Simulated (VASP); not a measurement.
# Re (P6_3/mmc) in VASP: a series of runs, part 2 of 2

VASP 6.6.1. Earlier steps stand in the parts before.

### Step 5. Single point, PBE (16.45 Å³/atom)

This run uses another cell than the first one, of 16.45 Å³/atom.

File INCAR:

```
PREC = Accurate
ENCUT = 520
EDIFF = 1E-7
ISMEAR = 0
SIGMA = 0.1
LREAL = F
LASPH = T
NELM = 100
ALGO = Normal
ISIF = 2
LWAVE = F
LCHARG = F
GGA = PE
NBANDS = 14
```

File KPOINTS:

```
regular mesh
0
Gamma
  18 18 10
```

File POSCAR:

```
Re
1.0
    2.8655108774      0.0000000000      0.0000000000
   -1.4327554387      2.4816052146      0.0000000000
    0.0000000000      0.0000000000      4.6254840521
Re
2
Direct
    0.3333333333      0.6666666667      0.2500000000
    0.6666666667      0.3333333333      0.7500000000
```

Potentials or basis: VASP PAW PBE potentials, release 64 (Re).

Command:

```
cat potpaw_PBE.64/Re/POTCAR > POTCAR
mpirun -np 1 vasp_std > vasp.out
```

OUTCAR:

```text
PREC = Accurate
   ENCUT = 520
   EDIFF = 1E-7
   ISMEAR = 0
   LREAL = F
   LASPH = T
   NELM = 100
   ISIF = 2
   GGA = PE

 ion  position               nearest neighbor table
   1  0.333  0.667  0.250-   2 2.84   2 2.84   2 2.84   2 2.84   2 2.84   2 2.84
   2  0.667  0.333  0.750-   1 2.84   1 2.84   1 2.84   1 2.84   1 2.84   1 2.84

  LATTYP: Found a hexagonal cell.
 ALAT       =     2.8655108774
 C/A-ratio  =     1.6141917620

  Lattice vectors:

 A1 = (   2.8655108774,   0.0000000000,   0.0000000000)
 A2 = (  -1.4327554387,   2.4816052146,   0.0000000000)
 A3 = (   0.0000000000,   0.0000000000,   4.6254840521)

Analysis of symmetry for initial positions (statically):
=====================================================================
 Subroutine PRICEL returns:
 Original cell was already a primitive cell.

 Routine SETGRP: Setting up the symmetry group for a
 hexagonal supercell.

 Subroutine GETGRP returns: Found 24 space group operations
 (whereof 12 operations were pure point group operations)
 out of a pool of 24 trial point group operations.

The static configuration has the point symmetry D_3d.
[... 177 lines left out ...]
      5       5.2554      2.00000
      6       5.9528      2.00000
      7       5.9528      2.00000
      8       6.7390      0.01074
      9       6.7390      0.01074
     10       7.0260      0.00000
     11       9.4410      0.00000
     12       9.4410      0.00000
     13      15.1659      0.00000
     14      20.5444      0.00000
[... 377 lines left out ...]
      1       1.5804      2.00000
      2       1.8692      2.00000
      3       2.1959      2.00000
      4       4.4505      2.00000
      5       4.8140      2.00000
      6       5.3679      2.00000
      7       6.0175      2.00000
      8       9.2876      0.00000
      9       9.7830      0.00000
     10      10.0126      0.00000
     11      11.3262      0.00000
     12      13.8065      0.00000
     13      15.5838      0.00000
     14      16.8336      0.00000

 [... further k-points ...]

------------------------ aborting loop because EDIFF is reached ----------------------------------------

  FORCE on cell =-STRESS in cart. coord.  units (eV):
  Direction    XX          YY          ZZ          XY          YZ          ZX
  --------------------------------------------------------------------------------------
  -------------------------------------------------------------------------------------
  Total       -5.9200149     -5.9200149     -5.9550440      0.0000000      0.0000000      0.0000000
  in kB     -288.3642630   -288.3642629   -290.0705350      0.0000000      0.0000000      0.0000000
  external PRESSURE =    -288.9330203 kB  Pullay stress =       0.0000000 kB

 VOLUME and BASIS-vectors are now :
 -----------------------------------------------------------------------------
  energy-cutoff  :      520.00
  volume of cell :       32.89
      direct lattice vectors                 reciprocal lattice vectors
     2.865510877  0.000000000  0.000000000     0.348977911  0.201482491  0.000000000
    -1.432755439  2.481605215  0.000000000     0.000000000  0.402964982  0.000000000
     0.000000000  0.000000000  4.625484052     0.000000000  0.000000000  0.216193589

 POSITION                                       TOTAL-FORCE (eV/Angst)
 -----------------------------------------------------------------------------------
     -0.00000      1.65440      1.15637        -0.000000      0.000000      0.000000
      1.43276      0.82720      3.46911         0.000000     -0.000000      0.000000
 -----------------------------------------------------------------------------------
    total drift:                               -0.000000      0.000000     -0.000000

  FREE ENERGIE OF THE ION-ELECTRON SYSTEM (eV)
  ---------------------------------------------------
  free  energy   TOTEN  =       -24.5575526284 eV

  energy  without entropy=      -24.5481156173  energy(sigma->0) =      -24.55283412
```

stdout:

```text
POSCAR found type information on POSCAR Re
 POSCAR found :  1 types and       2 ions
 scaLAPACK will be used
 LDA part: xc-table for (Slater+PW92), standard interpolation
 POSCAR, INCAR and KPOINTS ok, starting setup
 FFT: planning ... GRIDC
 FFT: planning ... GRID_SOFT
 FFT: planning ... GRID
 WAVECAR not read
 entering main loop
```

Run time: 95 s. Hardware: 1 thread of Intel Xeon 6975P-C (Granite Rapids), shared host; peak memory 0.22 GiB.

Results:

```
Free energy            : -24.5576 eV
Pressure               : -28.9 GPa
Band gap on the k mesh : zero (bands 7 and 8 overlap by 2.63 eV)
```

Stress tensor (GPa, compression positive):
```
-28.84   0.00   0.00
  0.00 -28.84   0.00
  0.00   0.00 -29.01
```

Caveat: the cell stands under tension; spin-orbit coupling is left out, which moves the levels of the heavy elements.

### Step 6. Relaxation of shape and atoms at fixed volume, PBE (13.16 Å³/atom)

This run uses another cell than the first one, of 13.16 Å³/atom.

File INCAR:

```
SYSTEM = Re
  PREC = Accurate
  ENCUT = 600
  EDIFF = 1E-6
  ISMEAR = 0
  SIGMA = 0.1
  LREAL = .FALSE.
  LASPH = .TRUE.
  NELM = 80
  ALGO = Fast
  ISIF = 4
  LWAVE = .FALSE.
  LCHARG = .FALSE.
  GGA = PE
  IBRION = 2
  NSW = 50
  EDIFFG = -0.01
```

File KPOINTS:

```
Automatic mesh
0
G
  18 18 10
  0 0 0
```

File POSCAR:

```
Re
1.0
    2.6591298141      0.0000000000      0.0000000000
   -1.3295649070      2.3028739710      0.0000000000
    0.0000000000      0.0000000000      4.2970679270
Re
2
Direct
    0.3333333333      0.6666666667      0.2500000000
    0.6666666667      0.3333333333      0.7500000000
```

Potentials or basis: VASP PAW PBE potentials, release 64 (Re).

Command:

```
cat potpaw_PBE.64/Re/POTCAR > POTCAR
mpirun -np 1 vasp_std > vasp.out
```

It took 82 s on 1 thread of Intel Xeon 6975P-C (Granite Rapids), shared host; peak memory 0.21 GiB.

Results (log left out):

| Property | Result |
| --- | --- |
| Free energy | -24.2373 eV |
| Pressure after relaxing | 62.6 GPa |
| Band gap on the k mesh | zero (bands 7 and 8 overlap by 3.92 eV) |

Final structure:
```xyz
2
Lattice="2.6591 0.0000 0.0000 -1.3296 2.3029 0.0000 0.0000 0.0000 4.2971" Properties=species:S:1:pos:R:3 pbc="T T T"
Re    0.0000    1.5352    1.0743
Re    1.3296    0.7676    3.2228
```

Levels at points of the mesh, in eV from the Fermi level:
| k point | band 3 | band 4 | band 5 | band 6 | band 7 | band 8 | band 9 | band 10 | band 11 |
| --- | --- | --- | --- | --- | --- | --- | --- | --- | --- |
| (0.00, 0.00, 0.00) | -1.91 | -1.91 | -1.90 | -0.91 | -0.91 | 0.19 | 0.19 | 0.91 | 3.90 |
| (0.50, 0.00, 0.00) | -6.13 | -2.32 | -1.73 | -1.55 | -0.66 | 4.71 | 5.26 | 5.40 | 7.25 |
| (0.00, 0.00, 0.50) | -2.72 | -2.72 | -2.05 | -2.05 | -2.05 | -2.05 | 2.99 | 2.99 | 3.00 |
| (0.50, 0.00, 0.50) | -4.81 | -4.81 | 0.41 | 0.41 | 1.21 | 1.22 | 5.08 | 5.48 | 5.61 |

Caveat: spin-orbit coupling is left out, which moves the levels of the heavy elements.

### Step 7. Overview

| task | cell | cutoff (eV) | gap on the mesh (eV) | pressure (GPa) |
| --- | --- | --- | --- | --- |
| single point | a = 2.775, b = 2.775, c = 4.484 Å, angles 90.0, 90.0, 120.0°, 2 atoms | 520 | none | -0.6 |
| single point | a = 2.802, b = 2.802, c = 4.529 Å, angles 90.0, 90.0, 120.0°, 2 atoms | 520 | none | -10.8 |
| single point | a = 2.830, b = 2.830, c = 4.570 Å, angles 90.0, 90.0, 120.0°, 2 atoms | 520 | none | -19.4 |
| single point | a = 2.866, b = 2.866, c = 4.625 Å, angles 90.0, 90.0, 120.0°, 2 atoms | 520 | none | -28.9 |
| relaxation of shape and atoms at fixed volume | relaxed from a = 2.659, b = 2.659, c = 4.297 Å, angles 90.0, 90.0, 120.0°, 2 atoms | 600 | none | 62.6 |

Alike in all rows: level PBE; potentials or basis VASP PAW PBE potentials, release 64 (Re); no spin polarisation; k mesh 18 × 18 × 10; smearing gaussian 0.1 eV.

Caveats: spin-orbit coupling is left out, which moves the levels of the heavy elements; the cell stands under tension (at least some runs).

Total energies depend on the potentials used, so only differences within one code and one set of settings carry meaning.
